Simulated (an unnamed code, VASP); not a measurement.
**Two plane-wave programs on Sr**

POSCAR

```
Sr
1.0
    4.3100002207      0.0000000000      0.0000000000
   -2.1550001104      3.7325696814      0.0000000000
    0.0000000000      0.0000000000      7.1557500000
Sr
2
Direct
    0.3333333333      0.6666666667      0.2500000000
    0.6666666667      0.3333333333      0.7500000000
```

File INCAR.step1:

```
ALGO     = Normal         # electronic algorithm
EDIFF    = 1E-4           # SCF threshold, eV
ENCUT    = 520            # plane-wave cutoff, eV
GGA      = PE             # functional
ISMEAR   = 0              # smearing method
LASPH    = T              # aspherical terms in the spheres
LCHARG   = F              # write CHGCAR
LREAL    = F              # projectors in reciprocal space
LWAVE    = T              # write WAVECAR
NBANDS   = 17             # bands
NELM     = 100            # most SCF steps
PREC     = Accurate       # precision mode
SIGMA    = 0.15           # smearing width, eV
```

File INCAR.step2:

```
ALGO     = Normal         # electronic algorithm
EDIFF    = 1E-6           # SCF threshold, eV
ENCUT    = 520            # plane-wave cutoff, eV
ISIF     = 2              # what is computed and relaxed
ISMEAR   = 0              # smearing method
ISTART   = 1            
LASPH    = T              # aspherical terms in the spheres
LCHARG   = F              # write CHGCAR
LMIXTAU  = T            
LREAL    = F              # projectors in reciprocal space
LWAVE    = F              # write WAVECAR
METAGGA  = R2SCAN         # meta-GGA
NBANDS   = 17             # bands
NELM     = 100            # most SCF steps
PREC     = Accurate       # precision mode
SIGMA    = 0.15           # smearing width, eV
```

File KPOINTS:

```
k-points
0
Gamma
  12 12 8
```

Input for the unnamed code:

```yaml
crystal:
  lattice:
    - [4.3100002207, 0.0, 0.0]
    - [-2.1550001104, 3.7325696814, 0.0]
    - [0.0, 0.0, 7.15575]
  atoms:
    - { symbol: Sr, position: [0.3333333333, 0.6666666667, 0.25] }
    - { symbol: Sr, position: [0.6666666667, 0.3333333333, 0.75] }
basis:
  ecutwfc: 500
kpoints:
  mp_grid: { grid: [12, 12, 8] }
hamiltonian:
  xc: r2scan
scf:
  occupations: { method: gaussian, width: 0.15 }
output:
  forces: true
  stress: true
  eigenvalues: true
```

Change from the starting cell: strain +0.0150 x Voigt [0, 0, 1, 0, 0, 0], atoms carried along.

Alike in both runs: task single point; functional r2SCAN; k mesh 12 × 12 × 8; occupations gaussian, width 0.15 eV; no spin polarisation.

|  | VASP | unnamed code |
| --- | --- | --- |
| version | VASP 6.6.1 | unnamed code |
| potentials or method | VASP PAW PBE potentials, release 64 (Sr_sv) | scalar-relativistic, plane waves, PAW |
| plane-wave cutoff (eV) | 520 | 500 |
| valence electrons in the cell | 20 | 20 |

|  | VASP | unnamed code | unnamed code less VASP |
| --- | --- | --- | --- |
| gap on the k mesh at the Fermi level (eV) | none | none | - |
| pressure (GPa) | -0.1 | -0.1 | -0.01 |
| traceless stress, the component that is largest in VASP (GPa) | -0.11 | -0.12 | -0.002 |

VASP's potentials were made for PBE, not for r2SCAN. A gap of «none» marks a metal or a gap that the smearing closes.

Cost of the runs:

|  | unnamed code | VASP |
| --- | --- | --- |
| wall time | 23 s | not given |
| run on | 1 thread | 1 core |
| processor | Arm Neoverse V1 | AMD EPYC 9R45 (Zen 5) |
| launch command | `dft run input.yaml --threads 1 --pin off --max-ram 2560MiB --backend cpu --events-out ev --progress --plain --runs-dir out` | `mpirun -np 1 vasp_std > vasp.out` |

Each run was timed once on a host shared with other jobs, which can slow it. A run may also have computed things that aren't shown. The unnamed code was a development build. These times show the scale of the cost.
